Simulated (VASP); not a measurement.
Crystal: Al6W.

```
Al W
1.0
     3.43030    1.98049    3.34352
    -3.43030    1.98049    3.34352
     0.00000   -3.96097    3.34352
Al W
6 1
Direct
  0.17035 0.82965 0.50000
  0.50000 0.17035 0.82965
  0.82965 0.50000 0.17035
  0.82965 0.17035 0.50000
  0.50000 0.82965 0.17035
  0.17035 0.50000 0.82965
  0.00000 0.00000 0.00000
```

The cell was generated, and may not be a known phase.

- Program: VASP 6.6.1
- Task: relaxation of cell and atoms
- Functional: PBE
- Potentials or basis: VASP PAW PBE potentials, release 64 (Al, W_sv)
- Cutoff: 500 eV
- k mesh: 3 × 3 × 3
- Occupations: gaussian, width 0.2 eV
- Spin: no spin polarisation

At the start: pressure 13.1 GPa; volume 19.47 Å³/atom.

Where does the relaxation end?

Over 9 steps the energy falls by 528.3 meV/atom; space group R-3m (No. 166, to 0.1 Å) before and after.

The path:
```tsv
step	energy change (eV)	largest force (eV/Å)	pressure (GPa)	volume (Å³)
1	0.0000	1.0944	13.14	136.29
2	-2.4315	0.2834	-11.22	166.53
3	-2.9225	0.2601	-7.16	156.58
4	-3.6603	0.0405	-2.57	140.78
5	-3.6745	0.0809	-1.63	138.80
6	-3.6746	0.0881	-1.45	138.45
7	-3.6934	0.1072	0.71	135.50
8	-3.6962	0.1036	0.12	136.25
9	-3.6978	0.0084	0.02	136.31
```

Final structure:
```
CELL_PARAMETERS angstrom
3.74484 2.16209 2.80594
-3.74484 2.16209 2.80594
0.00000 -4.32417 2.80594
ATOMIC_POSITIONS crystal
Al 0.16312 0.83688 0.50000
Al 0.50000 0.16312 0.83688
Al 0.83688 0.50000 0.16312
Al 0.83688 0.16312 0.50000
Al 0.50000 0.83688 0.16312
Al 0.16312 0.50000 0.83688
W 0.00000 0.00000 0.00000
```

Caveat: the k points lie up to 0.41 Å⁻¹ apart in the final cell.

The PBE cell relaxation behind this (7 atoms in its input) took 3.1 min of wall time on one MPI rank of Intel Xeon 8481C. The command was `mpirun -np 1 vasp_std > vasp.out`. The host was shared with other jobs, which can slow a run.
